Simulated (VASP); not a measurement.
TiO2:

```
CELL_PARAMETERS angstrom
5.57178 0.00000 0.00000
-2.78589 4.82531 0.00000
0.00000 0.00000 6.15712
ATOMIC_POSITIONS crystal
Ti 0.53109 0.53109 0.00000
Ti 0.00000 0.46891 0.66667
Ti 0.46891 0.00000 0.33333
O 0.26922 0.41339 0.78489
O 0.58661 0.85583 0.11822
O 0.14417 0.73078 0.45156
O 0.41339 0.26922 0.21511
O 0.73078 0.14417 0.54844
O 0.85583 0.58661 0.88178
```

| Property | Result |
| --- | --- |
| Program | VASP 6.6.1 |
| Task | relaxation of cell and atoms |
| Functional | PBE |
| Potentials or basis | VASP PAW PBE potentials, release 64 (Ti_sv, O) |
| Cutoff | 600 eV |
| k mesh | 6 × 6 × 4 |
| Occupations | fermi-dirac, width 0.02 eV |
| Spin | no spin polarisation |

At the start: pressure -1.1 GPa; volume 18.39 Å³/atom.

Task: How do energy, volume and symmetry change on relaxing?

Result: Over 68 steps the energy falls by 7.1 meV/atom and the volume is 20.15 Å³/atom (+9.6 %); space group P3_121 (No. 152, to 0.1 Å) before, P6_422 (No. 181, to 0.1 Å).

Step by step:
```
step  energy change (eV)  largest force (eV/Å)  pressure (GPa)  volume (Å³)
   1              0.0000                0.2341           -1.06       165.54
   3             -0.0101                0.1013            0.42       163.95
   5             -0.0251                0.0392            0.06       166.18
   7             -0.0266                0.0427            0.15       166.69
   9             -0.0272                0.0643            0.45       166.70
  11             -0.0280                0.0626            0.42       166.90
  13             -0.0309                0.0552            0.27       167.84
  15             -0.0338                0.0433           -0.41       171.58
  17             -0.0359                0.0405           -0.04       170.57
  19             -0.0388                0.0859            0.18       171.35
  21             -0.0473                0.0656           -0.30       174.63
  23             -0.0479                0.1090           -0.44       175.47
  25             -0.0521                0.0982           -0.27       176.53
  27             -0.0552                0.0842           -0.17       178.57
  29             -0.0567                0.0640            0.29       177.74
  31             -0.0589                0.0284            0.03       177.96
  33             -0.0592                0.0102            0.00       177.94
  35             -0.0592                0.0088            0.02       177.92
  37             -0.0593                0.0254            0.00       178.02
  39             -0.0594                0.0113            0.00       178.03
  41             -0.0594                0.0128            0.00       178.06
  43             -0.0597                0.0111            0.01       178.26
  45             -0.0597                0.0152            0.01       178.35
  47             -0.0599                0.0093            0.00       178.47
  49             -0.0598                0.0794           -0.08       179.02
  51             -0.0600                0.0402           -0.03       178.77
  53             -0.0604                0.0375           -0.02       178.96
  55             -0.0614                0.0274           -0.05       179.73
  57             -0.0620                0.0328           -0.12       180.75
  59             -0.0625                0.0287            0.11       180.74
  61             -0.0634                0.0420           -0.18       181.48
  63             -0.0642                0.0075           -0.03       181.43
  65             -0.0642                0.0055            0.00       181.39
  67             -0.0643                0.0065            0.00       181.37
  68             -0.0643                0.0043           -0.02       181.36
```

Final structure:
```yaml
crystal:
  lattice:
    - [5.75488, 0.00000, 0.00000]
    - [-2.87744, 4.98388, 0.00000]
    - [0.00000, 0.00000, 6.32317]
  atoms:
    - { symbol: Ti, position: [0.50012, 0.50012, 0.00000] }
    - { symbol: Ti, position: [0.00000, 0.49988, 0.66667] }
    - { symbol: Ti, position: [0.49988, 0.00000, 0.33333] }
    - { symbol: O, position: [0.21314, 0.42567, 0.83310] }
    - { symbol: O, position: [0.57433, 0.78747, 0.16643] }
    - { symbol: O, position: [0.21253, 0.78686, 0.49976] }
    - { symbol: O, position: [0.42567, 0.21314, 0.16690] }
    - { symbol: O, position: [0.78686, 0.21253, 0.50024] }
    - { symbol: O, position: [0.78747, 0.57433, 0.83357] }
```

The PBE cell relaxation behind this (9 atoms in its input) needed 24 min (wall time) on 4 MPI ranks of AMD EPYC 9R45 (Zen 5). Command: `mpirun -np 4 vasp_std > vasp.out`. The host was shared, so the time is rough.
